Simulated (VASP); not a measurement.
**Sb3Se2: single point with PBE**

Sb3Se2:

```
CELL_PARAMETERS angstrom
4.06734 2.34828 4.87752
-4.06734 2.34828 4.87752
0.00000 -4.69656 4.87752
ATOMIC_POSITIONS crystal
Sb 0.57679 0.92321 0.25000
Sb 0.25000 0.57679 0.92321
Sb 0.92321 0.25000 0.57679
Sb 0.42321 0.07679 0.75000
Sb 0.75000 0.42321 0.07679
Sb 0.07679 0.75000 0.42321
Se 0.36975 0.36975 0.36975
Se 0.13025 0.13025 0.13025
Se 0.63025 0.63025 0.63025
Se 0.86975 0.86975 0.86975
```

The cell was generated, and may not be a known phase.

```json
{
 "Program": "VASP 6.6.1",
 "Task": "single point",
 "Functional": "PBE",
 "Potentials or basis": "VASP PAW PBE potentials, release 64 (Sb, Se)",
 "Cutoff": "500 eV",
 "k mesh": "3 × 3 × 3",
 "Occupations": "gaussian, width 0.2 eV",
 "Spin": "no spin polarisation"
}
```

```json
{
 "Pressure": "0.2 GPa",
 "Largest force": "0.049 eV/Å",
 "Band gap on the k mesh": "zero (bands 27 and 28 overlap by 0.39 eV)"
}
```

Forces in eV/Å, atoms in the order of the input:
```
Sb   0.049  0.000  0.000
Sb  -0.024  0.042  0.000
Sb  -0.024 -0.042  0.000
Sb  -0.049  0.000  0.000
Sb   0.024 -0.042  0.000
Sb   0.024  0.042  0.000
Se   0.000  0.000  0.038
Se   0.000  0.000 -0.038
Se   0.000  0.000 -0.038
Se   0.000  0.000  0.038
```

Stress tensor (GPa, compression positive):
```
0.08 0.00 0.00
0.00 0.08 0.00
0.00 0.00 0.37
```

Levels at points of the mesh, in eV from the Fermi level:
| k point | band 23 | band 24 | band 25 | band 26 | band 27 | band 28 | band 29 | band 30 | band 31 | band 32 |
| --- | --- | --- | --- | --- | --- | --- | --- | --- | --- | --- |
| (0.00, 0.00, 0.00) | -0.87 | -0.87 | -0.68 | -0.56 | -0.56 | 0.23 | 1.03 | 1.04 | 1.04 | 1.77 |

Wall time 73 s on 1 thread of Intel Xeon 8481C, on a shared host, peak memory 0.35 GiB.

Caveat: spin-orbit coupling is left out, which moves the levels of the heavy elements.
